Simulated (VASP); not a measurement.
# SnSe (Fm-3m) in VASP: single point with r2SCAN+rVV10

Aim: the single point of SnSe with r2SCAN+rVV10.

All numbers are computed with VASP 6.6.1; they aren't measurements. Logs are shortened: lines on timing, memory, paths and dates and some standing lists are left out, and cuts for length are marked.

## 1. The cell of the first run

It takes space group Fm-3m (No. 225, cubic). Conventional cell: a = 5.986 Å, b = 5.986 Å, c = 5.986 Å, α = 90.00°, β = 90.00°, γ = 90.00°. Sn (site symmetry m-3m) has 6 Se at 2.99 Å within 3.9 Å. Se (site symmetry m-3m) has 6 Sn at 2.99 Å within 3.9 Å.

## 2. Single point, r2SCAN+rVV10

POSCAR reads:

```
SnSe
1.0
    0.0000000000      2.9928693145      2.9928693145
    2.9928693145      0.0000000000      2.9928693145
    2.9928693145      2.9928693145      0.0000000000
Sn Se
1 1
Direct
    0.0000000000      0.0000000000      0.0000000000
    0.5000000000      0.5000000000      0.5000000000
```

INCAR.step1 reads:

```
SYSTEM = SnSe
PREC     = Accurate       ! precision mode
ENCUT    = 550            ! plane-wave cutoff, eV
ISMEAR   = 0              ! smearing method
SIGMA    = 0.02           ! smearing width, eV
LREAL    = .False.        ! projectors in reciprocal space
LASPH    = .True.         ! aspherical terms in the spheres
NELM     = 120            ! most SCF steps
NBANDS   = 17             ! bands
GGA      = PE             ! functional
ALGO     = Normal         ! electronic algorithm
EDIFF    = 1E-5           ! SCF threshold, eV
LWAVE    = .True.         ! write WAVECAR
LCHARG   = .False.        ! write CHGCAR
GGA_COMPAT= .False.
```

INCAR.step2 reads:

```
SYSTEM = SnSe
PREC     = Accurate       ! precision mode
ENCUT    = 550            ! plane-wave cutoff, eV
EDIFF    = 1E-6           ! SCF threshold, eV
ISMEAR   = 0              ! smearing method
SIGMA    = 0.02           ! smearing width, eV
LREAL    = .False.        ! projectors in reciprocal space
LASPH    = .True.         ! aspherical terms in the spheres
NELM     = 120            ! most SCF steps
ALGO     = Normal         ! electronic algorithm
ISIF     = 2              ! what is computed and relaxed
LWAVE    = .False.        ! write WAVECAR
LCHARG   = .True.         ! write CHGCAR
METAGGA  = R2SCAN         ! meta-GGA
LMIXTAU  = .True.       
LUSE_VDW = .True.       
IVDW_NL  = 2            
BPARAM   = 11.95        
CPARAM   = 0.0093       
LELF     = .True.         ! ELF
LVHAR    = .True.       
NBANDS   = 17             ! bands
ISTART   = 1            
GGA_COMPAT= .False.
```

KPOINTS reads:

```
regular mesh
0
Gamma
  10 10 10
  0 0 0
```

Potentials or basis: VASP PAW PBE potentials, release 64 (Sn_d, Se).

Launch:

```bash
$ cat potpaw_PBE.64/Sn_d/POTCAR potpaw_PBE.64/Se/POTCAR > POTCAR
$ cp INCAR.step1 INCAR
$ mpirun -np 1 vasp_std > vasp.out
$ cp INCAR.step2 INCAR
$ mpirun -np 1 vasp_std > vasp.out
```

OUTCAR:

```text
SYSTEM = SnSe
   PREC = Accurate
   ENCUT = 550
   EDIFF = 1E-6
   ISMEAR = 0
   LREAL = .False.
   LASPH = .True.
   NELM = 120
   ISIF = 2
   METAGGA = R2SCAN
   IVDW_NL = 2
   BPARAM = 11.95
   ISTART = 1

 ion  position               nearest neighbor table
   1  0.000  0.000  0.000-   2 2.99   2 2.99   2 2.99   2 2.99   2 2.99   2 2.99
   2  0.500  0.500  0.500-   1 2.99   1 2.99   1 2.99   1 2.99   1 2.99   1 2.99

  LATTYP: Found a face centered cubic cell.
 ALAT       =     5.9857386290

  Lattice vectors:

 A1 = (   0.0000000000,   2.9928693145,   2.9928693145)
 A2 = (   2.9928693145,   0.0000000000,   2.9928693145)
 A3 = (   2.9928693145,   2.9928693145,   0.0000000000)

Analysis of symmetry for initial positions (statically):
=====================================================================
 Subroutine PRICEL returns:
 Original cell was already a primitive cell.

 Routine SETGRP: Setting up the symmetry group for a
 face centered cubic supercell.

 Subroutine GETGRP returns: Found 48 space group operations
 (whereof 48 operations were pure point group operations)
 out of a pool of 48 trial point group operations.

The static configuration has the point symmetry O_h .

Analysis of symmetry for dynamics (positions and initial velocities):
=====================================================================
 Subroutine PRICEL returns:
 Original cell was already a primitive cell.

 Routine SETGRP: Setting up the symmetry group for a
 face centered cubic supercell.

 Subroutine GETGRP returns: Found 48 space group operations
 (whereof 48 operations were pure point group operations)
 out of a pool of 48 trial point group operations.

The dynamic configuration has the point symmetry O_h .

 Subroutine INISYM returns: Found 48 space group operations
 (whereof 48 operations are pure point group operations),
 and found     1 'primitive' translations

----------------------------------------------------------------------------------------

                                     Primitive cell

  volume of cell :      53.6159

  direct lattice vectors                    reciprocal lattice vectors
     0.000000000  2.992869315  2.992869315    -0.167063760  0.167063760  0.167063760
     2.992869315  0.000000000  2.992869315     0.167063760 -0.167063760  0.167063760
     2.992869315  2.992869315  0.000000000     0.167063760  0.167063760 -0.167063760

  length of vectors
     4.232556375  4.232556375  4.232556375     0.289362920  0.289362920  0.289362920

  position of ions in fractional coordinates (direct lattice)
     0.000000000  0.000000000  0.000000000
     0.500000000  0.500000000  0.500000000

  ion indices of the primitive-cell ions
   primitive index   ion index
                 1           1
                 2           2

----------------------------------------------------------------------------------------

 KPOINTS: regular mesh

Automatic generation of k-mesh.
 Grid dimensions read from file:
 generate k-points for:   10   10   10

 Generating k-lattice:

  Cartesian coordinates                     Fractional coordinates (reciprocal lattice)
    -0.016706376  0.016706376  0.016706376     0.100000000  0.000000000  0.000000000
     0.016706376 -0.016706376  0.016706376     0.000000000  0.100000000  0.000000000
     0.016706376  0.016706376 -0.016706376     0.000000000  0.000000000  0.100000000

  Length of vectors
     0.028936292  0.028936292  0.028936292

  Shift w.r.t. Gamma in fractional coordinates (k-lattice)
     0.000000000  0.000000000  0.000000000

 Subroutine IBZKPT returns following result:
 ===========================================

 Found     47 irreducible k-points:

 Following reciprocal coordinates:
            Coordinates               Weight
  0.000000  0.000000  0.000000      1.000000
  0.100000  0.000000  0.000000      8.000000
  0.200000  0.000000  0.000000      8.000000
  0.300000  0.000000  0.000000      8.000000
  0.400000  0.000000  0.000000      8.000000
  0.500000  0.000000  0.000000      4.000000
[... 16 lines left out ...]
  0.300000  0.300000  0.000000      6.000000
  0.400000  0.300000  0.000000     24.000000
 [... further k-points ...]
   k-points           NKPTS =     47   k-points in BZ     NKDIM =     47   number of bands    NBANDS=     17
   number of dos      NEDOS =    301   number of ions     NIONS =      2
   total plane-waves  NPLWV =  32768
   dimension x,y,z NGX =    32 NGY =   32 NGZ =   32
   dimension x,y,z NGXF=    64 NGYF=   64 NGZF=   64
   ions per type =               1   1
   NGX,Y,Z   is equivalent  to a cutoff of  12.57, 12.57, 12.57 a.u.
   NGXF,Y,Z  is equivalent  to a cutoff of  25.14, 25.14, 25.14 a.u.
 SYSTEM =  SnSe
   PREC   = accura    normal or accurate (medium, high low for compatibility)
   ISTART =      1    job   : 0-new  1-cont  2-samecut
   ICHARG =      0    charge: 1-file 2-atom 10-const
   ISPIN  =      1    spin polarized calculation?
   LNONCOLLINEAR =      F non collinear calculations
   LSORBIT =      F    spin-orbit coupling
   LASPH  =      T    aspherical Exc in radial PAW
   ENCUT  =  550.0 eV  40.42 Ry    6.36 a.u.   8.09  8.09  8.09*2*pi/ulx,y,z
   NELM   =    120;   NELMIN=  2; NELMDL=  0     # of ELM steps
   EDIFF  = 0.1E-05   stopping-criterion for ELM
   LREAL  =      F    real-space projection
   EDIFFG = 0.1E-04   stopping-criterion for IOM
   NSW    =      0    number of steps for IOM
   IBRION =     -1    ionic relax: 0-MD 1-quasi-New 2-CG
   NFREE  =      0    steps in history (QN), initial steepest desc. (CG)
   ISIF   =      2    stress and relaxation
   ISYM   =      2    0-nonsym 1-usesym 2-fastsym
   POTIM  = 0.5000    time-step for ionic-motion
   TEBEG  =    0.0;   TEEND  =   0.0 temperature during run
   PSTRESS=    0.0 pullay stress
   NELECT =      20.0000    total number of electrons
   NUPDOWN=      -1.0000    fix difference up-down
   EMIN   =  10.00;   EMAX   =-10.00  energy-range for DOS
   EFERMI =   0.00;   METHOD = LEGACY
   ISMEAR =     0;   SIGMA  =   0.02  broadening in eV -4-tet -1-fermi 0-gaus
   EFERMI_NEDOS =   21; number of points for ismear=-14 and -15
   IALGO  =     38    algorithm
   IMIX   =      4    mixing-type and parameters
     AMIX     =   0.40;   BMIX     =  1.00
     AMIX_MAG =   1.60;   BMIX_MAG =  1.00
  volume/ion in A,a.u.               =      26.81       180.91
  Fermi-wavevector in a.u.,A,eV,Ry     =   1.178475  2.226995 18.895820  1.388804
  Thomas-Fermi vector in A             =   2.314803
   LORBIT       =      0    0 simple, 1 ext, 2 COOP (PROOUT), +10 PAW based schemes
   METAGGA = R2SCAN    functional components
   LHFCALC =     F    Hartree Fock is set to
   AEXX    =    0.0000 exact exchange contribution
   IVDW_NL    =     2    kernel type
   BPARAM     =11.9500
   IVDW    =     0    specifies the selected vdW correction
   LEPSILON=     F    determine dielectric tensor
   LRPA    =     F    only Hartree local field effects (RPA)
 non-spin polarized calculation
 Gauss-broadening in eV      SIGMA  =   0.02
  energy-cutoff  :      550.00
  volume of cell :       53.62
 maximum number of plane-waves:      1596
   NGX = 17   NGY = 17   NGZ = 17

 number of electron      20.0000008 magnetization

 Free energy of the ion-electron system (eV)
  ---------------------------------------------------
  ext. energy  EPLUGINS =         0.00000000
  ---------------------------------------------------
  free energy    TOTEN  =       -39.37416739 eV

  energy without entropy =      -39.37416739  energy(sigma->0) =      -39.37416739

 E-fermi :   6.0063     XC(G=0): -10.3176

 val. band max:        5.8488858858   @ k =   0.5000   0.0000   0.0000
 cond. band min:       6.3453269135   @ k =  -0.4000   0.1000   0.0000
 fundamental gap:      0.4964410277
 Fermi energy:         6.0062802053

 k-point     1 :       0.0000    0.0000    0.0000
  band No.  band energies     occupation
      1     -16.6216      2.00000
      2     -16.6216      2.00000
      3     -16.6180      2.00000
      4     -16.6180      2.00000
      5     -16.6180      2.00000
      6      -8.9586      2.00000
[... 9 lines left out ...]
     16      11.8731      0.00000
     17      14.2107      0.00000

 k-point     2 :       0.1000    0.0000    0.0000
  band No.  band energies     occupation
      1     -16.6222      2.00000
      2     -16.6222      2.00000
      3     -16.6177      2.00000
      4     -16.6168      2.00000
      5     -16.6168      2.00000
      6      -8.8823      2.00000
[... 9 lines left out ...]
     16      12.1305      0.00000
     17      14.9618      0.00000

 k-point     3 :       0.2000    0.0000    0.0000
  band No.  band energies     occupation
      1     -16.6245      2.00000
      2     -16.6245      2.00000
      3     -16.6170      2.00000
      4     -16.6134      2.00000
      5     -16.6134      2.00000
      6      -8.6674      2.00000
[... 9 lines left out ...]
     16      12.7957      0.00000
     17      16.6350      0.00000

 k-point     4 :       0.3000    0.0000    0.0000
  band No.  band energies     occupation
      1     -16.6275      2.00000
      2     -16.6275      2.00000
      3     -16.6162      2.00000
      4     -16.6091      2.00000
      5     -16.6091      2.00000
      6      -8.3625      2.00000
[... 9 lines left out ...]
     16      13.8274      0.00000
     17      18.3462      0.00000
[... 343 lines left out ...]
      1     -16.6283      2.00000
      2     -16.6275      2.00000
      3     -16.6152      2.00000
      4     -16.6108      2.00000
      5     -16.6077      2.00000
      6      -8.2589      2.00000
[... 9 lines left out ...]
     16      15.6669      0.00000
     17      15.9921      0.00000

 k-point    23 :       0.3000    0.3000    0.0000
  band No.  band energies     occupation
      1     -16.6425      2.00000
      2     -16.6227      2.00000
      3     -16.6160      2.00000
      4     -16.6054      2.00000
      5     -16.6054      2.00000
      6      -8.1633      2.00000
[... 9 lines left out ...]
     16      16.4232      0.00000
     17      16.4232      0.00000

 k-point    24 :       0.4000    0.3000    0.0000
  band No.  band energies     occupation
      1     -16.6471      2.00000
      2     -16.6225      2.00000
      3     -16.6163      2.00000
      4     -16.6032      2.00000
      5     -16.6024      2.00000
      6      -7.9374      2.00000
[... 9 lines left out ...]
     16      17.0203      0.00000
     17      17.6303      0.00000

 [... further k-points ...]
[... 5 lines left out ...]
  --------------------------------------------------------------------------------------
  -------------------------------------------------------------------------------------
  Total        0.0422785      0.0422785      0.0422785      0.0000000      0.0000000      0.0000000
  in kB        1.2633880      1.2633880      1.2633880      0.0000000      0.0000000      0.0000000
  external PRESSURE =       1.2633880 kB  Pullay stress =       0.0000000 kB

 VOLUME and BASIS-vectors are now :
 -----------------------------------------------------------------------------
  energy-cutoff  :      550.00
  volume of cell :       53.62
      direct lattice vectors                 reciprocal lattice vectors
     0.000000000  2.992869315  2.992869315    -0.167063760  0.167063760  0.167063760
     2.992869315  0.000000000  2.992869315     0.167063760 -0.167063760  0.167063760
     2.992869315  2.992869315  0.000000000     0.167063760  0.167063760 -0.167063760

 POSITION                                       TOTAL-FORCE (eV/Angst)
 -----------------------------------------------------------------------------------
      0.00000      0.00000      0.00000         0.000000      0.000000      0.000000
      2.99287      2.99287      2.99287         0.000000      0.000000     -0.000000
 -----------------------------------------------------------------------------------
    total drift:                                0.000000     -0.000000     -0.000000

  FREE ENERGIE OF THE ION-ELECTRON SYSTEM (eV)
  ---------------------------------------------------
  free  energy   TOTEN  =       -39.3741673894 eV

  energy  without entropy=      -39.3741673894  energy(sigma->0) =      -39.37416739
```

Run time: 2.8 min. Hardware: 1 thread of Intel Xeon (Emerald Rapids), shared host; peak memory 0.34 GiB.

Results:

| Quantity | Value |
| --- | --- |
| Free energy | -39.3742 eV |
| Pressure | 0.1 GPa |
| Band gap on the k mesh | 0.50 eV (least direct gap 0.57 eV) |

Caveat: semilocal functionals underestimate gaps, and a narrow one can read as zero; the PAW data sets were made with another functional, which shifts forces and pressure a little; spin-orbit coupling is left out, which moves the levels of the heavy elements. A k mesh can miss the band edges.
